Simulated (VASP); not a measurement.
The system is Mg2Se.

```xyz
3
Lattice="-2.1675 2.1675 3.5549 2.1675 -2.1675 3.5549 2.1675 2.1675 -3.5549" Properties=species:S:1:pos:R:3 pbc="T T T"
Mg    0.0000    0.0000    4.2161
Mg    0.0000    0.0000    2.8937
Se    0.0000    0.0000    0.0000
```

* Program: VASP 6.6.1
* Task: relaxation of cell and atoms
* Functional: PBE
* Potentials or basis: VASP PAW PBE potentials, release 64 (Mg, Se)
* Cutoff: 600 eV
* k mesh: 6 × 6 × 6
* Occupations: gaussian, width 0.1 eV
* Spin: no spin polarisation

At the start: pressure 20.4 GPa; volume 22.27 Å³/atom.

Q: How do energy, volume and symmetry change on relaxing?

A: Over 26 steps the energy falls by 4166.3 meV/atom and the volume is 22.04 Å³/atom (-1.0 %); space group I4/mmm (No. 139, to 0.1 Å) before and after.

The path:
| step | energy change (eV) | largest force (eV/Å) | pressure (GPa) | volume (Å³) |
| --- | --- | --- | --- | --- |
| 1 | 0.0000 | 22.9579 | 20.37 | 66.80 |
| 2 | -10.8478 | 0.0820 | -1.86 | 92.81 |
| 3 | -11.6178 | 0.4785 | -3.06 | 80.50 |
| 4 | -11.6300 | 0.4801 | -3.03 | 80.23 |
| 5 | -11.5697 | 0.8231 | 0.77 | 73.61 |
| 6 | -11.6838 | 0.4989 | -2.52 | 78.52 |
| 7 | -11.7267 | 0.1346 | -1.65 | 76.08 |
| 8 | -11.7279 | 0.2957 | -2.05 | 76.80 |
| 9 | -11.7291 | 0.2522 | -1.94 | 76.58 |
| 10 | -11.8438 | 0.3034 | -1.99 | 73.65 |
| 11 | -12.1106 | 0.5096 | -0.04 | 64.80 |
| 12 | -11.0195 | 1.6958 | 26.01 | 47.39 |
| 13 | -12.1358 | 0.6507 | 1.13 | 62.71 |
| 14 | -12.1368 | 0.6952 | 1.66 | 61.94 |
| 15 | -12.2280 | 0.4844 | 0.38 | 62.90 |
| 16 | -12.3556 | 0.0925 | -0.49 | 64.60 |
| 17 | -12.3732 | 0.8640 | 1.20 | 67.02 |
| 18 | -12.4168 | 0.4232 | -0.05 | 65.90 |
| 19 | -12.4131 | 0.6685 | 0.48 | 66.51 |
| 20 | -12.4324 | 0.5985 | 0.13 | 68.09 |
| 21 | -12.4396 | 0.6437 | 0.19 | 67.62 |
| 22 | -12.4728 | 0.4055 | -0.24 | 67.64 |
| 23 | -12.4935 | 0.0548 | -0.77 | 67.68 |
| 24 | -12.4939 | 0.0040 | -0.84 | 67.69 |
| 25 | -12.4989 | 0.0033 | -0.02 | 66.31 |
| 26 | -12.4990 | 0.0046 | 0.09 | 66.12 |

Final structure:
```yaml
crystal:
  lattice:
    - [-1.71336, 1.71336, 5.63103]
    - [1.71336, -1.71336, 5.63103]
    - [1.71336, 1.71336, -5.63103]
  atoms:
    - { symbol: Mg, position: [0.64236, 0.64236, 0.00000] }
    - { symbol: Mg, position: [0.35764, 0.35764, 0.00000] }
    - { symbol: Se, position: [0.00000, 0.00000, 0.00000] }
```

Caveat: a cell axis changed by over 15 % at a fixed basis, so the end point is rough.

The PBE cell relaxation behind this (3 atoms in its input) needed 7.1 min of wall time on one MPI rank of Intel Xeon Platinum 8488C (Sapphire Rapids). Command: `mpirun -np 1 vasp_std > vasp.out`. The host was shared with other jobs, which can slow a run.
